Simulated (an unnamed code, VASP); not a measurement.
# One calculation of Sr3O, two programs

The input INCAR:

```
SYSTEM = Sr3O
PREC = Accurate ; ENCUT = 600
EDIFF = 1E-6 ; ISMEAR = 0
SIGMA = 0.1 ; LREAL = .FALSE.
LASPH = .TRUE. ; NELM = 60
ALGO = Normal ; ISIF = 3
LWAVE = .FALSE. ; LCHARG = .FALSE.
GGA = PE ; IBRION = 2
NSW = 90 ; EDIFFG = -0.04
```

KPOINTS

```
regular mesh
0
G
  4 4 4
  0 0 0
```

Contents of POSCAR:

```
Sr3O
1.0
    4.6680104780      0.0000000000      0.0000000000
    0.0000000000      4.6680104780      0.0000000000
    0.0000000000      0.0000000000      4.6200298455
Sr O
3 1
Direct
    0.0000000000      0.5000000000      0.5000000000
    0.5000000000      0.0000000000      0.5000000000
    0.5000000000      0.5000000000      0.0000000000
    0.0000000000      0.0000000000      0.0000000000
```

Input for the unnamed code:

```yaml
crystal:
  lattice:
    - [4.668010478, 0.0, 0.0]
    - [0.0, 4.668010478, 0.0]
    - [0.0, 0.0, 4.6200298455]
  atoms:
    - { symbol: Sr, position: [0.0, 0.5, 0.5] }
    - { symbol: Sr, position: [0.5, 0.0, 0.5] }
    - { symbol: Sr, position: [0.5, 0.5, 0.0] }
    - { symbol: O, position: [0.0, 0.0, 0.0] }
basis:
  ecutwfc: 420
kpoints:
  mp_grid: { grid: [4, 4, 4] }
hamiltonian:
  xc: pbe
scf:
  occupations: { method: gaussian, width: 0.1 }
  lower_state_search: "off"
output:
  forces: true
  stress: true
  eigenvalues: true
relax:
  adjacent_minimum: "off"
  f_tol: 0.04
  max_steps: 70
  cell: { stress_tol: 0.4 }
```

Alike in both runs: task relaxation of cell and atoms; functional PBE; k mesh 4 × 4 × 4; occupations gaussian, width 0.1 eV; no spin polarisation.

|  | VASP | unnamed code |
| --- | --- | --- |
| version | VASP 6.6.1 | unnamed code |
| potentials or method | VASP PAW PBE potentials, release 64 (Sr_sv, O), cutoff 600 eV | scalar-relativistic, plane waves, PAW |
| valence electrons in the cell | 36 | 36 |

```csv
,VASP,unnamed code,unnamed code less VASP
"gap on the k mesh at the Fermi level, each at its own relaxed structure (eV)",none,none,-
relaxed volume (Å³/atom),35.88,35.56,-0.327
relaxed cell length with the largest relative difference (Å),5.176,5.112,-0.0638
```

A gap of «none» marks a metal or a gap that the smearing closes.

Noted on VASP's run: the volume moved by over 15 %.

Time and hardware:

|  | unnamed code | VASP |
| --- | --- | --- |
| wall time | 21 s | not given |
| run on | 1 thread | 1 core |
| processor | Arm Neoverse V2 | Intel Xeon Platinum 8259CL (Skylake/Cascade Lake) |
| launch command | `dft run input.yaml --threads 1 --pin off --max-ram 2560MiB --backend cpu --events-out ev --progress --plain --runs-dir out` | `mpirun -np 1 vasp_std > vasp.out` |

Each run was timed once on a host shared with other jobs, which can slow it. The unnamed code's time covers its whole relaxation, of 7 steps. The unnamed code was a development build.
